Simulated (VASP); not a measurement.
A run of VASP 6.6.1 is set up as follows.

Contents of INCAR:

```
PREC = Accurate ; ENCUT = 500
EDIFF = 1E-6 ; ISMEAR = 0
SIGMA = 0.01 ; LREAL = False
LASPH = True ; NELM = 120
ALGO = Normal ; ISIF = 2
LWAVE = False ; LCHARG = False
GGA = PE ; NBANDS = 22
GGA_COMPAT = False
```

Contents of KPOINTS:

```
Automatic mesh
0
Gamma
  3 3 3
```

Contents of POSCAR:

```
GaSb3
1.0
    5.4707481069      0.0000000000      0.0000000000
    0.0000000000      5.4707481069      0.0000000000
    0.0000000000      0.0000000000      5.4707481069
Ga Sb
1 3
Direct
    0.0000000000      0.0000000000      0.0000000000
    0.5000000000      0.0000000000      0.0000000000
    0.0000000000      0.0000000000      0.5000000000
    0.0000000000      0.5000000000      0.0000000000
```

Potentials or basis: VASP PAW PBE potentials, release 64 (Ga_d, Sb).

Launch:

```sh
$ cat potpaw_PBE.64/Ga_d/POTCAR potpaw_PBE.64/Sb/POTCAR > POTCAR
$ mpirun -np 1 vasp_std > vasp.out
```

What does it give for the pressure?

0.0 GPa.

Estimate the band gap on the k mesh.

zero (bands 14 and 15 overlap by 0.60 eV).

Caveat: the k points lie up to 0.38 Å⁻¹ apart, too coarse for converged energies and pressures of a metal; semilocal functionals underestimate gaps, and a narrow one can read as zero; spin-orbit coupling is left out, which moves the levels of the heavy elements.

The PBE single point behind this (4 atoms in its input) took 12 s (wall time) on one MPI rank of Intel Xeon 8481C. The host was shared with other jobs, which can slow a run.
